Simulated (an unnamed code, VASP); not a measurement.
Two plane-wave programs on CdF2

```
Cd F
1.0
     0.00000    2.69440    2.69440
     2.69440    0.00000    2.69440
     2.69440    2.69440    0.00000
Cd F
1 2
Direct
  0.00000 0.00000 0.00000
  0.25000 0.25000 0.25000
  0.75000 0.75000 0.75000
```

Alike in both runs: functional r2SCAN; k mesh 8 × 8 × 8; occupations gaussian, width 0.02 eV; no spin polarisation.

The unnamed code relaxed the structure, and its values are those at the end. VASP's run is a single point on that final structure, the one shown.

|  | VASP | unnamed code |
| --- | --- | --- |
| version | VASP 6.6.1 | unnamed code |
| potentials or method | VASP PAW PBE potentials, release 64 (Cd_sv_GW, F) | scalar-relativistic, plane waves, PAW |
| plane-wave cutoff (eV) | 770 | 500 |
| valence electrons in the cell | 34 | 34 |

```tsv
	VASP	unnamed code	unnamed code less VASP
gap on the k mesh at the Fermi level (eV)	3.79	3.79	+0.006
least direct gap on the mesh (eV)	4.30	4.31	+0.001
pressure (GPa)	-0.4	0.0	+0.42
```

VASP's potentials were made for PBE, not for r2SCAN.

How long it took:

- unnamed code: 4 s of wall time on 8 threads of an Intel Xeon at 2.7 GHz, started by `dft run input.yaml --threads 8 --pin off --max-ram 20480MiB --backend cpu --events-out ev --progress --plain --runs-dir out`.

Each run was timed once on a host shared with other jobs, which can slow it. The unnamed code's time covers its whole relaxation, of 3 steps. The unnamed code was a development build. These times show the scale of the cost.
